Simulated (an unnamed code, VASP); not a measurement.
# One calculation of Sr, two programs

Contents of INCAR:

```
SYSTEM = Sr
PREC = Accurate ; ENCUT = 520
EDIFF = 1E-6 ; ISMEAR = 0
SIGMA = 0.03 ; LREAL = .FALSE.
LASPH = .TRUE. ; NELM = 60
ALGO = Normal ; ISIF = 2
LWAVE = .FALSE. ; LCHARG = .FALSE.
GGA = PS ; NBANDS = 11
```

Contents of KPOINTS:

```
regular mesh
0
G
  10 10 10
  0 0 0
```

POSCAR

```
Sr
1.0
    0.0000000000      2.9282618750      3.0423500000
    3.1564381250      0.0000000000      3.0423500000
    3.1564381250      2.9282618750      0.0000000000
Sr
1
Direct
    0.0000000000      0.0000000000      0.0000000000
```

Input for the unnamed code:

```yaml
crystal:
  lattice:
    - [0.0, 2.928261875, 3.04235]
    - [3.156438125, 0.0, 3.04235]
    - [3.156438125, 2.928261875, 0.0]
  atoms:
    - { symbol: Sr, position: [0.0, 0.0, 0.0] }
basis:
  ecutwfc: 420
kpoints:
  mp_grid: { grid: [10, 10, 10] }
hamiltonian:
  xc: pbesol
scf:
  occupations: { method: gaussian, width: 0.03 }
output:
  forces: true
  stress: true
  eigenvalues: true
```

Change from the starting cell: strain +0.0375 x Voigt [1, -1, 0, 0, 0, 0], atoms carried along.

Alike in both runs: task single point; functional PBEsol; k mesh 10 × 10 × 10; occupations gaussian, width 0.03 eV; no spin polarisation.

```csv
,VASP,unnamed code
version,VASP 6.6.1,unnamed code
potentials or method,"VASP PAW PBE potentials, release 64 (Sr_sv)","scalar-relativistic, plane waves, PAW"
plane-wave cutoff (eV),520,420
valence electrons in the cell,10,10
```

|  | VASP | unnamed code | unnamed code less VASP |
| --- | --- | --- | --- |
| gap on the k mesh at the Fermi level (eV) | none | none | - |
| pressure (GPa) | -0.9 | -0.9 | -0.01 |
| traceless stress, the component that is largest in VASP (GPa) | -0.16 | -0.16 | -0.002 |

VASP's potentials were made for PBE, not for PBEsol. A gap of «none» marks a metal or a gap that the smearing closes.

Run times:

|  | unnamed code | VASP |
| --- | --- | --- |
| wall time | 3.9 s | not given |
| run on | 1 thread | 1 core |
| processor | Arm Neoverse V1 | AMD EPYC 7R13 |
| launch command | `dft run input.yaml --threads 1 --pin off --max-ram 2560MiB --backend cpu --events-out ev --progress --plain --runs-dir out` | `mpirun -np 1 vasp_std > vasp.out` |

Each time is that of a single run on a host shared with other jobs, which can slow it. A time includes anything else that the run computed. The unnamed code was a development build. These times show the scale of the cost.
